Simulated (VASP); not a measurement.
# CdP2C (P1) in VASP: single point with PBE

Aim: the single point of CdP2C with PBE.

Everything below comes from runs of VASP 6.6.1. Logs are shortened: lines on timing, memory, paths and dates and some standing lists are left out, and cuts for length are marked.

## (1) The cell of the first run

The typed cell holds 16 atoms: a = 6.610 Å, b = 6.610 Å, c = 5.972 Å, α = 90.00°, β = 90.00°, γ = 90.00°.

## (2) Single point, PBE

INCAR reads:

```
PREC = Accurate
ENCUT = 520
EDIFF = 1E-7
ISMEAR = -1
SIGMA = 0.112
LREAL = Auto
LASPH = True
NELM = 80
ALGO = Normal
ISIF = 2
LWAVE = False
LCHARG = False
GGA = PE
NBANDS = 66
```

KPOINTS reads:

```
Automatic mesh
0
Gamma
  2 2 2
```

POSCAR reads:

```
CdP2C
1.0
    6.6096883275      0.0000000000      0.0000000000
    0.0000000000      6.6096883275      0.0000000000
    0.0000000000      0.0000000000      5.9718372581
Cd P C
4 8 4
Direct
   -0.0069505547     -0.0099050056     -0.0006006527
   -0.0039484464      0.5025052371     -0.0005008509
    0.5059631913      0.0037227171     -0.0033430248
    0.5011741607      0.5027725719     -0.0079740954
    0.0022501817      0.2491504771      0.3219463152
    0.2505951745      0.0111894837      0.6879743741
    0.0140867459      0.7417758232      0.3246052959
    0.2498809200      0.5038821553      0.6834387515
    0.4971550604      0.2453884237      0.3368129293
    0.7540673256     -0.0082280733      0.6874010162
    0.4912364758      0.7557385088      0.3243514376
    0.7582740292      0.4882112197      0.6804441957
    0.2447420998      0.2496644196      0.4953783689
    0.2306001319      0.7520823606      0.4983687384
    0.7515977689      0.2554212720      0.5018889281
    0.7630191849      0.7845438004      0.4994545014
```

Potentials or basis: VASP PAW PBE potentials, release 64 (Cd, P, C).

The run is started by

```console
$ cat potpaw_PBE.64/Cd/POTCAR potpaw_PBE.64/P/POTCAR potpaw_PBE.64/C/POTCAR > POTCAR
$ mpirun -np 1 vasp_std > vasp.out
```

OUTCAR:

```text
PREC = Accurate
   ENCUT = 520
   EDIFF = 1E-7
   ISMEAR = -1
   LREAL = Auto
   LASPH = True
   NELM = 80
   ISIF = 2
   GGA = PE

 ion  position               nearest neighbor table
   1  0.993  0.990  0.999-  10 2.44   6 2.53   7 2.55   5 2.58   3 3.22   2 3.22   2 3.39   3 3.39

   2  0.996  0.503  0.999-  12 2.47   7 2.51   8 2.53   5 2.55   1 3.22   4 3.27   4 3.34   1 3.39

   3  0.506  0.004  0.997-  10 2.47   6 2.50  11 2.55   9 2.58   1 3.22   4 3.30   4 3.31   1 3.39

   4  0.501  0.503  0.992-   8 2.48  12 2.52  11 2.60   9 2.67   2 3.27   3 3.30   3 3.31   2 3.34

   5  0.002  0.249  0.322-  13 1.91  15 1.98   2 2.55   1 2.58
   6  0.251  0.011  0.688-  13 1.95  14 2.06   3 2.50   1 2.53
   7  0.014  0.742  0.325-  14 1.77  16 1.98   2 2.51   1 2.55
   8  0.250  0.504  0.683-  14 1.98  13 2.02   4 2.48   2 2.53
   9  0.497  0.245  0.337-  13 1.92  15 1.95   3 2.58   4 2.67
  10  0.754  0.992  0.687-  16 1.77  15 2.07   1 2.44   3 2.47
  11  0.491  0.756  0.324-  14 2.01  16 2.09   3 2.55   4 2.60
  12  0.758  0.488  0.680-  15 1.87  16 2.24   2 2.47   4 2.52
  13  0.245  0.250  0.495-   5 1.91   9 1.92   6 1.95   8 2.02
  14  0.231  0.752  0.498-   7 1.77   8 1.98  11 2.01   6 2.06
  15  0.752  0.255  0.502-  12 1.87   9 1.95   5 1.98  10 2.07
  16  0.763  0.785  0.499-  10 1.77   7 1.98  11 2.09  12 2.24

  LATTYP: Found a simple tetragonal cell.
 ALAT       =     6.6096883275
 C/A-ratio  =     0.9034975573

  Lattice vectors:

 A1 = (   6.6096883275,   0.0000000000,   0.0000000000)
 A2 = (   0.0000000000,   6.6096883275,   0.0000000000)
 A3 = (   0.0000000000,   0.0000000000,   5.9718372581)

Analysis of symmetry for initial positions (statically):
=====================================================================
 Subroutine PRICEL returns:
 Original cell was already a primitive cell.

 Routine SETGRP: Setting up the symmetry group for a
 simple tetragonal supercell.

 Subroutine GETGRP returns: Found  1 space group operations
 (whereof  1 operations were pure point group operations)
 out of a pool of 16 trial point group operations.

The static configuration has the point symmetry C_1 .

Analysis of symmetry for dynamics (positions and initial velocities):
=====================================================================
 Subroutine PRICEL returns:
 Original cell was already a primitive cell.

 Routine SETGRP: Setting up the symmetry group for a
 simple tetragonal supercell.

 Subroutine GETGRP returns: Found  1 space group operations
 (whereof  1 operations were pure point group operations)
 out of a pool of 16 trial point group operations.

The dynamic configuration has the point symmetry C_1 .

 Subroutine INISYM returns: Found  1 space group operations
 (whereof  1 operations are pure point group operations),
 and found     1 'primitive' translations

----------------------------------------------------------------------------------------

                                     Primitive cell

  volume of cell :     260.8975

  direct lattice vectors                    reciprocal lattice vectors
     6.609688327  0.000000000  0.000000000     0.151293064  0.000000000  0.000000000
     0.000000000  6.609688327  0.000000000     0.000000000  0.151293064  0.000000000
     0.000000000  0.000000000  5.971837258     0.000000000  0.000000000  0.167452654

  length of vectors
     6.609688327  6.609688327  5.971837258     0.151293064  0.151293064  0.167452654

  position of ions in fractional coordinates (direct lattice)
     0.993049445  0.990094994  0.999399347
     0.996051554  0.502505237  0.999499149
     0.505963191  0.003722717  0.996656975
     0.501174161  0.502772572  0.992025905
     0.002250182  0.249150477  0.321946315
     0.250595174  0.011189484  0.687974374
[... 8 lines left out ...]
     0.751597769  0.255421272  0.501888928
     0.763019185  0.784543800  0.499454501

  ion indices of the primitive-cell ions
   primitive index   ion index
                 1           1
                 2           2
                 3           3
                 4           4
                 5           5
                 6           6
[... 8 lines left out ...]
                15          15
                16          16

----------------------------------------------------------------------------------------

 KPOINTS: Automatic mesh

Automatic generation of k-mesh.
 Grid dimensions read from file:
 generate k-points for:    2    2    2

 Generating k-lattice:

  Cartesian coordinates                     Fractional coordinates (reciprocal lattice)
     0.075646532  0.000000000  0.000000000     0.500000000  0.000000000  0.000000000
     0.000000000  0.075646532  0.000000000     0.000000000  0.500000000  0.000000000
     0.000000000  0.000000000  0.083726327     0.000000000  0.000000000  0.500000000

  Length of vectors
     0.075646532  0.075646532  0.083726327

  Shift w.r.t. Gamma in fractional coordinates (k-lattice)
     0.000000000  0.000000000  0.000000000

 Subroutine IBZKPT returns following result:
 ===========================================

 Found      8 irreducible k-points:

 Following reciprocal coordinates:
            Coordinates               Weight
  0.000000  0.000000  0.000000      1.000000
  0.500000  0.000000  0.000000      1.000000
  0.000000  0.500000  0.000000      1.000000
  0.500000  0.500000  0.000000      1.000000
  0.000000  0.000000  0.500000      1.000000
  0.500000  0.000000  0.500000      1.000000
  0.000000  0.500000  0.500000      1.000000
  0.500000  0.500000  0.500000      1.000000
   k-points           NKPTS =      8   k-points in BZ     NKDIM =      8   number of bands    NBANDS=     66
   number of dos      NEDOS =    301   number of ions     NIONS =     16
   total plane-waves  NPLWV = 120000
   dimension x,y,z NGX =    50 NGY =   50 NGZ =   48
   dimension x,y,z NGXF=   100 NGYF=  100 NGZF=   96
   ions per type =               4   8   4
   NGX,Y,Z   is equivalent  to a cutoff of  12.58, 12.58, 13.36 a.u.
   NGXF,Y,Z  is equivalent  to a cutoff of  25.15, 25.15, 26.72 a.u.
 SYSTEM =  unknown system
   PREC   = accura    normal or accurate (medium, high low for compatibility)
   ISTART =      0    job   : 0-new  1-cont  2-samecut
   ICHARG =      2    charge: 1-file 2-atom 10-const
   ISPIN  =      1    spin polarized calculation?
   LNONCOLLINEAR =      F non collinear calculations
   LSORBIT =      F    spin-orbit coupling
   LASPH  =      T    aspherical Exc in radial PAW
   ENCUT  =  520.0 eV  38.22 Ry    6.18 a.u.  12.29 12.29 11.10*2*pi/ulx,y,z
   NELM   =     80;   NELMIN=  2; NELMDL= -5     # of ELM steps
   EDIFF  = 0.1E-06   stopping-criterion for ELM
   LREAL  =      T    real-space projection
   EDIFFG = 0.1E-05   stopping-criterion for IOM
   NSW    =      0    number of steps for IOM
   IBRION =     -1    ionic relax: 0-MD 1-quasi-New 2-CG
   NFREE  =      0    steps in history (QN), initial steepest desc. (CG)
   ISIF   =      2    stress and relaxation
   ISYM   =      2    0-nonsym 1-usesym 2-fastsym
   POTIM  = 0.5000    time-step for ionic-motion
   TEBEG  =    0.0;   TEEND  =   0.0 temperature during run
   PSTRESS=    0.0 pullay stress
   NELECT =     104.0000    total number of electrons
   NUPDOWN=      -1.0000    fix difference up-down
   EMIN   =  10.00;   EMAX   =-10.00  energy-range for DOS
   EFERMI =   0.00;   METHOD = LEGACY
   ISMEAR =    -1;   SIGMA  =   0.11  broadening in eV -4-tet -1-fermi 0-gaus
   EFERMI_NEDOS =   21; number of points for ismear=-14 and -15
   IALGO  =     38    algorithm
   IMIX   =      4    mixing-type and parameters
     AMIX     =   0.40;   BMIX     =  1.00
     AMIX_MAG =   1.60;   BMIX_MAG =  1.00
  volume/ion in A,a.u.               =      16.31       110.04
  Fermi-wavevector in a.u.,A,eV,Ry     =   1.204840  2.276817 19.750747  1.451639
  Thomas-Fermi vector in A             =   2.340553
   LORBIT       =      0    0 simple, 1 ext, 2 COOP (PROOUT), +10 PAW based schemes
   GGA     = PE    functional components
   LHFCALC =     F    Hartree Fock is set to
   AEXX    =    0.0000 exact exchange contribution
   IVDW    =     0    specifies the selected vdW correction
   LEPSILON=     F    determine dielectric tensor
   LRPA    =     F    only Hartree local field effects (RPA)
 non-spin polarized calculation
  energy-cutoff  :      520.00
  volume of cell :      260.90
 maximum number of plane-waves:      7071
 NGX is ok and might be reduce to    50
   NGX = 25   NGY = 25   NGZ = 23

 number of electron     104.0000000 magnetization

 Free energy of the ion-electron system (eV)
  ---------------------------------------------------
  ext. energy  EPLUGINS =         0.00000000
  ---------------------------------------------------
  free energy    TOTEN  =       -72.13591262 eV

  energy without entropy =      -71.87340989  energy(sigma->0) =      -72.00466126

 E-fermi :   6.2894     XC(G=0): -10.5686

 val. band max:        6.2776661919   @ k =   0.0000   0.0000   0.5000
 cond. band min:       6.3427138912   @ k =   0.0000   0.0000   0.0000
 fundamental gap:      0.0650476993
 Fermi energy:         6.2893623628

 k-point     1 :       0.0000    0.0000    0.0000
  band No.  band energies     occupation
      1     -10.3350      2.00000
      2      -8.8680      2.00000
      3      -8.6301      2.00000
      4      -7.1149      2.00000
      5      -6.3629      2.00000
      6      -6.0532      2.00000
[... 56 lines left out ...]
     63       8.5489      0.00000
     64       9.1335      0.00000

 k-point     2 :       0.5000    0.0000    0.0000
  band No.  band energies     occupation
      1      -9.9121      2.00000
      2      -9.5261      2.00000
      3      -8.4375      2.00000
      4      -7.8366      2.00000
      5      -6.0795      2.00000
      6      -5.9602      2.00000
[... 56 lines left out ...]
     63       9.4087      0.00000
     64       9.6701      0.00000

 k-point     3 :       0.0000    0.5000    0.0000
  band No.  band energies     occupation
      1      -9.8244      2.00000
      2      -9.7060      2.00000
      3      -8.1982      2.00000
      4      -7.8886      2.00000
      5      -6.1096      2.00000
      6      -5.9900      2.00000
[... 56 lines left out ...]
     63       9.3414      0.00000
     64       9.5492      0.00000

 k-point     4 :       0.5000    0.5000    0.0000
  band No.  band energies     occupation
      1      -9.4347      2.00000
      2      -9.2718      2.00000
      3      -9.1392      2.00000
      4      -8.6103      2.00000
      5      -5.8867      2.00000
      6      -5.6711      2.00000
[... 56 lines left out ...]
     63       9.4635      0.00000
     64       9.7615      0.00000

 k-point     5 :       0.0000    0.0000    0.5000
  band No.  band energies     occupation
      1     -10.2432      2.00000
      2      -8.8824      2.00000
      3      -8.6433      2.00000
      4      -7.0841      2.00000
      5      -6.4772      2.00000
      6      -6.1694      2.00000
[... 56 lines left out ...]
     63       9.4484      0.00000
     64       9.6994      0.00000

 k-point     6 :       0.5000    0.0000    0.5000
  band No.  band energies     occupation
      1      -9.8463      2.00000
      2      -9.4568      2.00000
      3      -8.4472      2.00000
      4      -7.8463      2.00000
      5      -6.2881      2.00000
      6      -5.9990      2.00000
[... 56 lines left out ...]
     63       8.9193      0.00000
     64       9.4631      0.00000

 k-point     7 :       0.0000    0.5000    0.5000
  band No.  band energies     occupation
      1      -9.7580      2.00000
      2      -9.6412      2.00000
      3      -8.2126      2.00000
      4      -7.9009      2.00000
      5      -6.2667      2.00000
      6      -6.0826      2.00000
[... 56 lines left out ...]
     63       9.0470      0.00000
     64       9.2286      0.00000

 k-point     8 :       0.5000    0.5000    0.5000
  band No.  band energies     occupation
      1      -9.3867      2.00000
      2      -9.2272      2.00000
      3      -9.0867      2.00000
      4      -8.5577      2.00000
      5      -6.0744      2.00000
      6      -5.8526      2.00000
[... 56 lines left out ...]
     63       9.2569      0.00000
     64       9.5938      0.00000
 [bands above 64 left out]

------------------------ aborting loop because EDIFF is reached ----------------------------------------

  FORCE on cell =-STRESS in cart. coord.  units (eV):
  Direction    XX          YY          ZZ          XY          YZ          ZX
  --------------------------------------------------------------------------------------
  -------------------------------------------------------------------------------------
  Total        7.6037058      2.8538599      2.8915337      0.7592113     -0.1431887      2.1377520
  in kB       46.6945249     17.5256167     17.7569722      4.6623331     -0.8793252     13.1279822
  external PRESSURE =      27.3257046 kB  Pullay stress =       0.0000000 kB

 VOLUME and BASIS-vectors are now :
 -----------------------------------------------------------------------------
  energy-cutoff  :      520.00
  volume of cell :      260.90
      direct lattice vectors                 reciprocal lattice vectors
     6.609688327  0.000000000  0.000000000     0.151293064  0.000000000  0.000000000
     0.000000000  6.609688327  0.000000000     0.000000000  0.151293064  0.000000000
     0.000000000  0.000000000  5.971837258     0.000000000  0.000000000  0.167452654

 POSITION                                       TOTAL-FORCE (eV/Angst)
 -----------------------------------------------------------------------------------
      6.56375      6.54422      5.96825         0.455508      0.150232      0.671380
      6.58359      3.32140      5.96885         0.172069     -0.337216      0.259341
      3.34426      0.02461      5.95187        -0.238526      0.059645      0.550550
      3.31261      3.32317      5.92422         0.153960     -0.173933      0.813375
      0.01487      1.64681      1.92261        -0.454672     -0.226285      0.762994
      1.65636      0.07396      4.10847        -0.342328      0.136652     -1.506974
[... 8 lines left out ...]
      4.96783      1.68826      2.99720         0.263736     -0.322453      0.372090
      5.04332      5.18559      2.98266        -0.105426     -1.270996     -0.707899
 -----------------------------------------------------------------------------------
    total drift:                               -0.000150      0.003272      0.002076

  FREE ENERGIE OF THE ION-ELECTRON SYSTEM (eV)
  ---------------------------------------------------
  free  energy   TOTEN  =       -72.1359126183 eV

  energy  without entropy=      -71.8734098918  energy(sigma->0) =      -72.00466126
```

Run time: 2.1 min. Hardware: 1 thread of Intel Xeon 6975P-C (Granite Rapids), shared host; peak memory 0.37 GiB.

What came out:

```
Free energy            : -72.1359 eV
Pressure               : 2.7 GPa
Largest force          : 1.959 eV/Å
Band gap on the k mesh : zero (band 52 reaches 6.45 eV, above the bottom of band 53 at 6.18 eV)
```

Forces on the atoms (eV/Å):
```
Cd   0.456  0.150  0.671
Cd   0.172 -0.337  0.259
Cd  -0.239  0.060  0.551
Cd   0.154 -0.174  0.813
P   -0.455 -0.226  0.763
P   -0.342  0.137 -1.507
P   -1.750  0.696  0.541
P   -0.312  0.232 -1.549
P    0.273  0.338  0.002
P    0.185  0.532 -1.594
P    0.540 -0.035  1.018
P   -0.224  0.097 -1.449
C   -0.095  0.061  0.806
C    1.479  0.063  1.010
C    0.264 -0.322  0.372
C   -0.105 -1.271 -0.708
```

Caveat: the k points lie up to 0.53 Å⁻¹ apart; forces of over 1 eV/Å act on the atoms, so gaps and moduli don't describe the material at rest.
